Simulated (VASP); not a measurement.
# Hf3AlN4 (Pm-3m) in VASP: single point with PBE

Aim: the single point of Hf3AlN4 with PBE.

All numbers are computed with VASP 6.6.1; they aren't measurements. Logs are shortened: lines on timing, memory, paths and dates and some standing lists are left out, and cuts for length are marked.

## Step 1: The cell of the first run

Symmetry: Pm-3m, No. 221, cubic system. Conventional cell: a = 4.498 Å, b = 4.498 Å, c = 4.498 Å, α = 90.00°, β = 90.00°, γ = 90.00°. Within 3.0 Å of Hf (site symmetry 4/mmm) lie 6 N at 2.25 Å. Within 3.0 Å of Al (site symmetry m-3m) lie 6 N at 2.25 Å. N (site symmetry m-3m) has 6 Hf at 2.25 Å within 3.0 Å. Within 3.0 Å of N (site symmetry 4/mmm) lie 4 Hf at 2.25 Å and 2 Al at 2.25 Å.

## Step 2: Single point, PBE

File POSCAR:

```
Hf3AlN4
1.0
    4.4984191356      0.0000000000      0.0000000000
    0.0000000000      4.4984191356      0.0000000000
    0.0000000000      0.0000000000      4.4984191356
Hf Al N
3 1 4
Direct
    0.5000000000      0.0000000000      0.5000000000
    0.0000000000      0.5000000000      0.5000000000
    0.5000000000      0.5000000000      0.0000000000
    0.0000000000      0.0000000000      0.0000000000
    0.5000000000      0.5000000000      0.5000000000
    0.0000000000      0.5000000000      0.0000000000
    0.5000000000      0.0000000000      0.0000000000
    0.0000000000      0.0000000000      0.5000000000
```

File INCAR.step1:

```
ALGO = Normal
EDIFF = 1E-6
ENCUT = 520
GGA = PE
GGA_COMPAT = False
ISIF = 2
ISMEAR = 0
LASPH = True
LCHARG = True
LMAXMIX = 4
LORBIT = 11
LREAL = False
LWAVE = False
NBANDS = 36
NEDOS = 2001
NELM = 120
PREC = Accurate
SIGMA = 0.1
```

File KPOINTS.step1:

```
k-points
0
Gamma
  8 8 8
```

File INCAR.step2:

```
ALGO = Normal
EDIFF = 1E-6
ENCUT = 520
GGA = PE
GGA_COMPAT = False
ICHARG = 11
ISIF = 2
ISMEAR = -5
LASPH = True
LCHARG = False
LMAXMIX = 4
LORBIT = 10
LREAL = False
LWAVE = False
NBANDS = 36
NEDOS = 1001
NELM = 120
PREC = Accurate
SIGMA = 0.1
```

File KPOINTS.step2:

```
k-points
0
Gamma
  12 12 12
```

Potentials or basis: VASP PAW PBE potentials, release 64 (Hf_pv, Al, N).

Started as:

```
cat potpaw_PBE.64/Hf_pv/POTCAR potpaw_PBE.64/Al/POTCAR potpaw_PBE.64/N/POTCAR > POTCAR
cp INCAR.step1 INCAR
cp KPOINTS.step1 KPOINTS
mpirun -np 1 vasp_std > vasp.out
cp INCAR.step2 INCAR
cp KPOINTS.step2 KPOINTS
mpirun -np 1 vasp_std > vasp.out
```

OUTCAR:

```text
EDIFF = 1E-6
   ENCUT = 520
   GGA = PE
   ICHARG = 11
   ISIF = 2
   ISMEAR = -5
   LASPH = True
   LORBIT = 10
   LREAL = False
   NELM = 120
   PREC = Accurate

 ion  position               nearest neighbor table
   1  0.500  0.000  0.500-   5 2.25   7 2.25   8 2.25   7 2.25   5 2.25   8 2.25   3 3.18   4 3.18
                             2 3.18   2 3.18   3 3.18   3 3.18   3 3.18   2 3.18   4 3.18   4 3.18
   2  0.000  0.500  0.500-   5 2.25   6 2.25   8 2.25   6 2.25   8 2.25   5 2.25   3 3.18   4 3.18
                             1 3.18   1 3.18   4 3.18   3 3.18   4 3.18   1 3.18   3 3.18   4 3.18
   3  0.500  0.500  0.000-   5 2.25   6 2.25   7 2.25   5 2.25   7 2.25   6 2.25   1 3.18   2 3.18
                             1 3.18   1 3.18   4 3.18   2 3.18   1 3.18   2 3.18   4 3.18   4 3.18
   4  0.000  0.000  0.000-   6 2.25   7 2.25   8 2.25   8 2.25   6 2.25   7 2.25   1 3.18   2 3.18
                             1 3.18   2 3.18   3 3.18   2 3.18   2 3.18   1 3.18   3 3.18   3 3.18
   5  0.500  0.500  0.500-   1 2.25   2 2.25   3 2.25   3 2.25   1 2.25   2 2.25
   6  0.000  0.500  0.000-   2 2.25   3 2.25   4 2.25   2 2.25   4 2.25   3 2.25
   7  0.500  0.000  0.000-   1 2.25   3 2.25   4 2.25   1 2.25   3 2.25   4 2.25
   8  0.000  0.000  0.500-   1 2.25   2 2.25   4 2.25   4 2.25   2 2.25   1 2.25

  LATTYP: Found a simple cubic cell.
 ALAT       =     4.4984191356

  Lattice vectors:

 A1 = (   4.4984191356,   0.0000000000,   0.0000000000)
 A2 = (   0.0000000000,   4.4984191356,   0.0000000000)
 A3 = (   0.0000000000,   0.0000000000,   4.4984191356)

Analysis of symmetry for initial positions (statically):
=====================================================================
 Subroutine PRICEL returns:
 Original cell was already a primitive cell.

 Routine SETGRP: Setting up the symmetry group for a
 simple cubic supercell.

 Subroutine GETGRP returns: Found 48 space group operations
 (whereof 48 operations were pure point group operations)
 out of a pool of 48 trial point group operations.

The static configuration has the point symmetry O_h .

Analysis of symmetry for dynamics (positions and initial velocities):
=====================================================================
 Subroutine PRICEL returns:
 Original cell was already a primitive cell.

 Routine SETGRP: Setting up the symmetry group for a
 simple cubic supercell.

 Subroutine GETGRP returns: Found 48 space group operations
 (whereof 48 operations were pure point group operations)
 out of a pool of 48 trial point group operations.

The dynamic configuration has the point symmetry O_h .

 Subroutine INISYM returns: Found 48 space group operations
 (whereof 48 operations are pure point group operations),
 and found     1 'primitive' translations

----------------------------------------------------------------------------------------

                                     Primitive cell

  volume of cell :      91.0290

  direct lattice vectors                    reciprocal lattice vectors
     4.498419136  0.000000000  0.000000000     0.222300317  0.000000000  0.000000000
     0.000000000  4.498419136  0.000000000     0.000000000  0.222300317  0.000000000
     0.000000000  0.000000000  4.498419136     0.000000000  0.000000000  0.222300317

  length of vectors
     4.498419136  4.498419136  4.498419136     0.222300317  0.222300317  0.222300317

  position of ions in fractional coordinates (direct lattice)
     0.500000000  0.000000000  0.500000000
     0.000000000  0.500000000  0.500000000
     0.500000000  0.500000000  0.000000000
     0.000000000  0.000000000  0.000000000
     0.500000000  0.500000000  0.500000000
     0.000000000  0.500000000  0.000000000
     0.500000000  0.000000000  0.000000000
     0.000000000  0.000000000  0.500000000

  ion indices of the primitive-cell ions
   primitive index   ion index
                 1           1
                 2           2
                 3           3
                 4           4
                 5           5
                 6           6
                 7           7
                 8           8

----------------------------------------------------------------------------------------

 KPOINTS: k-points

Automatic generation of k-mesh.
 Grid dimensions read from file:
 generate k-points for:   12   12   12

 Generating k-lattice:

  Cartesian coordinates                     Fractional coordinates (reciprocal lattice)
     0.018525026  0.000000000  0.000000000     0.083333333  0.000000000  0.000000000
     0.000000000  0.018525026  0.000000000     0.000000000  0.083333333  0.000000000
     0.000000000  0.000000000  0.018525026     0.000000000  0.000000000  0.083333333

  Length of vectors
     0.018525026  0.018525026  0.018525026

  Shift w.r.t. Gamma in fractional coordinates (k-lattice)
     0.000000000  0.000000000  0.000000000

 TETIRR: Found    854 inequivalent tetrahedra from    10368

 Subroutine IBZKPT returns following result:
 ===========================================

 Found     84 irreducible k-points:

 Following reciprocal coordinates:
            Coordinates               Weight
  0.000000  0.000000  0.000000      1.000000
  0.083333  0.000000  0.000000      6.000000
  0.166667  0.000000  0.000000      6.000000
  0.250000  0.000000  0.000000      6.000000
  0.333333  0.000000  0.000000      6.000000
  0.416667  0.000000  0.000000      6.000000
[... 16 lines left out ...]
  0.333333  0.333333  0.000000     12.000000
  0.416667  0.333333  0.000000     24.000000
 [... further k-points ...]
   k-points           NKPTS =     84   k-points in BZ     NKDIM =     84   number of bands    NBANDS=     36
   number of dos      NEDOS =   1001   number of ions     NIONS =      8
   total plane-waves  NPLWV =  46656
   dimension x,y,z NGX =    36 NGY =   36 NGZ =   36
   dimension x,y,z NGXF=    72 NGYF=   72 NGZF=   72
   ions per type =               3   1   4
   NGX,Y,Z   is equivalent  to a cutoff of  13.30, 13.30, 13.30 a.u.
   NGXF,Y,Z  is equivalent  to a cutoff of  26.61, 26.61, 26.61 a.u.
 SYSTEM =  unknown system
   PREC   = accura    normal or accurate (medium, high low for compatibility)
   ISTART =      0    job   : 0-new  1-cont  2-samecut
   ICHARG =     11    charge: 1-file 2-atom 10-const
   ISPIN  =      1    spin polarized calculation?
   LNONCOLLINEAR =      F non collinear calculations
   LSORBIT =      F    spin-orbit coupling
   LASPH  =      T    aspherical Exc in radial PAW
   ENCUT  =  520.0 eV  38.22 Ry    6.18 a.u.   8.36  8.36  8.36*2*pi/ulx,y,z
   NELM   =    120;   NELMIN=  2; NELMDL=  0     # of ELM steps
   EDIFF  = 0.1E-05   stopping-criterion for ELM
   LREAL  =      F    real-space projection
[... 7 lines left out ...]
   TEBEG  =    0.0;   TEEND  =   0.0 temperature during run
   PSTRESS=    0.0 pullay stress
   NELECT =      53.0000    total number of electrons
   NUPDOWN=      -1.0000    fix difference up-down
   EMIN   =  10.00;   EMAX   =-10.00  energy-range for DOS
   EFERMI =   0.00;   METHOD = LEGACY
   ISMEAR =    -5;   SIGMA  =   0.10  broadening in eV -4-tet -1-fermi 0-gaus
   EFERMI_NEDOS =   21; number of points for ismear=-14 and -15
   IALGO  =     38    algorithm
   IMIX   =      4    mixing-type and parameters
     AMIX     =   0.40;   BMIX     =  1.00
     AMIX_MAG =   1.60;   BMIX_MAG =  1.00
  volume/ion in A,a.u.               =      11.38        76.79
  Fermi-wavevector in a.u.,A,eV,Ry     =   1.367016  2.583285 25.425645  1.868732
  Thomas-Fermi vector in A             =   2.493106
   LORBIT       =     10    0 simple, 1 ext, 2 COOP (PROOUT), +10 PAW based schemes
   GGA     = PE    functional components
   LHFCALC =     F    Hartree Fock is set to
   AEXX    =    0.0000 exact exchange contribution
   IVDW    =     0    specifies the selected vdW correction
   LEPSILON=     F    determine dielectric tensor
   LRPA    =     F    only Hartree local field effects (RPA)
 non-spin polarized calculation
 Fermi weights with tetrahedron method with Bloechl corrections
  energy-cutoff  :      520.00
  volume of cell :       91.03
 maximum number of plane-waves:      2477
 NGX is ok and might be reduce to    36

 number of electron      53.0000001 magnetization

 Free energy of the ion-electron system (eV)
  ---------------------------------------------------
  ext. energy  EPLUGINS =         0.00000000
  ---------------------------------------------------
  free energy    TOTEN  =       -78.26564895 eV

  energy without entropy =      -78.26564895  energy(sigma->0) =      -78.26564895

 E-fermi :   8.8203     XC(G=0): -12.3330

 val. band max:        8.8078695350   @ k =   0.4167   0.3333   0.0000
 cond. band min:       8.7579987518   @ k =   0.3333   0.0833   0.0000
 fundamental gap:     -0.0498707832
 Fermi energy:         8.8203025302

 k-point     1 :       0.0000    0.0000    0.0000
  band No.  band energies     occupation
      1     -23.1834      2.00000
      2     -23.1834      2.00000
      3     -23.1834      2.00000
      4     -22.8451      2.00000
      5     -22.8451      2.00000
      6     -22.8451      2.00000
[... 28 lines left out ...]
     35      11.9398      0.00000
     36      12.8156      0.00000

 k-point     2 :       0.0833    0.0000    0.0000
  band No.  band energies     occupation
      1     -23.1778      2.00000
      2     -23.1778      2.00000
      3     -23.1768      2.00000
      4     -22.8476      2.00000
      5     -22.8468      2.00000
      6     -22.8468      2.00000
[... 28 lines left out ...]
     35      12.1269      0.00000
     36      12.9090      0.00000

 k-point     3 :       0.1667    0.0000    0.0000
  band No.  band energies     occupation
      1     -23.1615      2.00000
      2     -23.1615      2.00000
      3     -23.1568      2.00000
      4     -22.8543      2.00000
      5     -22.8522      2.00000
      6     -22.8522      2.00000
[... 28 lines left out ...]
     35      12.9271      0.00000
     36      13.0257      0.00000

 k-point     4 :       0.2500    0.0000    0.0000
  band No.  band energies     occupation
      1     -23.1369      2.00000
      2     -23.1369      2.00000
      3     -23.1237      2.00000
      4     -22.8635      2.00000
      5     -22.8618      2.00000
      6     -22.8618      2.00000
[... 28 lines left out ...]
     35      13.0954      0.00000
     36      13.1992      0.00000

 k-point     5 :       0.3333    0.0000    0.0000
  band No.  band energies     occupation
      1     -23.1082      2.00000
      2     -23.1082      2.00000
      3     -23.0784      2.00000
      4     -22.8754      2.00000
      5     -22.8754      2.00000
      6     -22.8726      2.00000
[... 655 lines left out ...]
 k-point    22 :       0.5000    0.2500    0.0000
  band No.  band energies     occupation
      1     -23.1421      2.00000
      2     -23.1347      2.00000
      3     -23.0143      2.00000
      4     -22.9343      2.00000
      5     -22.9053      2.00000
      6     -22.8952      2.00000
[... 28 lines left out ...]
     35      12.5200      0.00000
     36      13.1672      0.00000

 k-point    23 :       0.3333    0.3333    0.0000
  band No.  band energies     occupation
      1     -23.2028      2.00000
      2     -23.0918      2.00000
      3     -23.0221      2.00000
      4     -22.9637      2.00000
      5     -22.8820      2.00000
      6     -22.8792      2.00000
[... 28 lines left out ...]
     35      12.4231      0.00000
     36      12.7491      0.00000

 k-point    24 :       0.4167    0.3333    0.0000
  band No.  band energies     occupation
      1     -23.1996      2.00000
      2     -23.1362      2.00000
      3     -22.9892      2.00000
      4     -22.9466      2.00000
      5     -22.9040      2.00000
      6     -22.8892      2.00000
[... 28 lines left out ...]
     35      12.5455      0.00000
     36      12.5607      0.00000

 [... further k-points ...]

------------------------ aborting loop because EDIFF is reached ----------------------------------------

  FORCE on cell =-STRESS in cart. coord.  units (eV):
  Direction    XX          YY          ZZ          XY          YZ          ZX
  --------------------------------------------------------------------------------------
  -------------------------------------------------------------------------------------
  Total       -1.0616610     -1.0616610     -1.0616610      0.0000000      0.0000000     -0.0000000
  in kB      -18.6860143    -18.6860143    -18.6860143      0.0000000      0.0000000     -0.0000000
  external PRESSURE =     -18.6860143 kB  Pullay stress =       0.0000000 kB

 VOLUME and BASIS-vectors are now :
 -----------------------------------------------------------------------------
  energy-cutoff  :      520.00
  volume of cell :       91.03
      direct lattice vectors                 reciprocal lattice vectors
     4.498419136  0.000000000  0.000000000     0.222300317  0.000000000  0.000000000
     0.000000000  4.498419136  0.000000000     0.000000000  0.222300317  0.000000000
     0.000000000  0.000000000  4.498419136     0.000000000  0.000000000  0.222300317

 POSITION                                       TOTAL-FORCE (eV/Angst)
 -----------------------------------------------------------------------------------
      2.24921      0.00000      2.24921         0.000000      0.000000      0.000000
      0.00000      2.24921      2.24921         0.000000      0.000000      0.000000
      2.24921      2.24921      0.00000         0.000000      0.000000      0.000000
      0.00000      0.00000      0.00000         0.000000      0.000000      0.000000
      2.24921      2.24921      2.24921         0.000000      0.000000      0.000000
      0.00000      2.24921      0.00000         0.000000      0.000000      0.000000
      2.24921      0.00000      0.00000         0.000000      0.000000      0.000000
      0.00000      0.00000      2.24921         0.000000      0.000000      0.000000
 -----------------------------------------------------------------------------------
    total drift:                                0.000000      0.000000      0.000000

  FREE ENERGIE OF THE ION-ELECTRON SYSTEM (eV)
  ---------------------------------------------------
  free  energy   TOTEN  =       -78.2656489525 eV

  energy  without entropy=      -78.2656489525  energy(sigma->0) =      -78.26564895

 total charge

# of ion       s       p       d       tot
------------------------------------------
    1        0.298   6.585   1.727   8.610
    2        0.298   6.585   1.727   8.610
    3        0.298   6.585   1.727   8.610
    4        0.355   0.275   0.000   0.630
    5        1.235   2.525   0.000   3.760
    6        1.241   2.477   0.000   3.719
    7        1.241   2.477   0.000   3.719
    8        1.241   2.477   0.000   3.719
--------------------------------------------------
tot          6.209  29.986   5.181  41.377
```

Wall time 6.9 min (1 thread of Intel Xeon (Emerald Rapids), shared host); peak memory 0.36 GiB.

Results:

* Valence electrons inside the program's atomic spheres: Hf 8.61; Al 0.63; N 3.76, 3.72 (each value once)

Levels at points of the mesh, in eV from the Fermi level:
| k point | band 24 | band 25 | band 26 | band 27 | band 28 | band 29 |
| --- | --- | --- | --- | --- | --- | --- |
| (0.00, 0.00, 0.00) | -3.21 | -3.21 | -3.04 | -3.04 | -3.04 | -1.47 |
| (0.50, 0.00, 0.00) | -3.64 | -3.64 | -2.53 | -0.61 | 1.17 | 1.17 |
| (0.50, 0.50, 0.00) | -4.86 | -3.91 | 1.76 | 1.86 | 1.86 | 2.00 |
| (0.50, 0.50, 0.50) | -4.34 | -4.34 | 2.04 | 2.04 | 2.04 | 2.70 |

Caveat: spin-orbit coupling is left out, which moves the levels of the heavy elements; an odd number of electrons without spin polarisation forces a metal; a magnetic or distorted state may lie lower.
